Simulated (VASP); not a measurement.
A run of VASP 6.6.1:

INCAR

```
SYSTEM = LiLaCdAs2
PREC = Accurate
ENCUT = 750
EDIFF = 1E-6
ISMEAR = 0
SIGMA = 0.2
LREAL = .FALSE.
LASPH = .TRUE.
NELM = 200
ALGO = Normal
ISIF = 2
LWAVE = .FALSE.
LCHARG = .FALSE.
GGA = PE
NBANDS = 26
GGA_COMPAT = .FALSE.
LMAXMIX = 6
```

KPOINTS

```
Automatic mesh
0
G
  4 4 2
  0 0 0
```

Contents of POSCAR:

```
LiLaCdAs2
1.0
    4.1157559541      0.0000000000      0.0000000000
    0.0000000000      4.1157559541      0.0000000000
    0.0000000000      0.0000000000      6.7954445293
Li La Cd As
1 1 1 2
Direct
    0.5000000000      0.5000000000      0.5000000000
    0.0000000000      0.0000000000      0.5000000000
    0.0000000000      0.0000000000      0.0000000000
    0.5000000000      0.5000000000      0.8158098339
    0.5000000000      0.5000000000      0.1841901661
```

Potentials or basis: VASP PAW PBE potentials, release 64 (Li_sv, La, Cd, As).

Launch:

```sh
$ cat potpaw_PBE.64/Li_sv/POTCAR potpaw_PBE.64/La/POTCAR potpaw_PBE.64/Cd/POTCAR potpaw_PBE.64/As/POTCAR > POTCAR
$ mpirun -np 1 vasp_std > vasp.out
```

Hardware: 1 thread of Intel Xeon 8481C, with other jobs on the host.

Task: How long does it take, and how much memory?

Result: Wall time 70 s on 1 thread of Intel Xeon 8481C, with other jobs on the host, peak memory 0.37 GiB. Counts: scf iterations 14, k points 12.
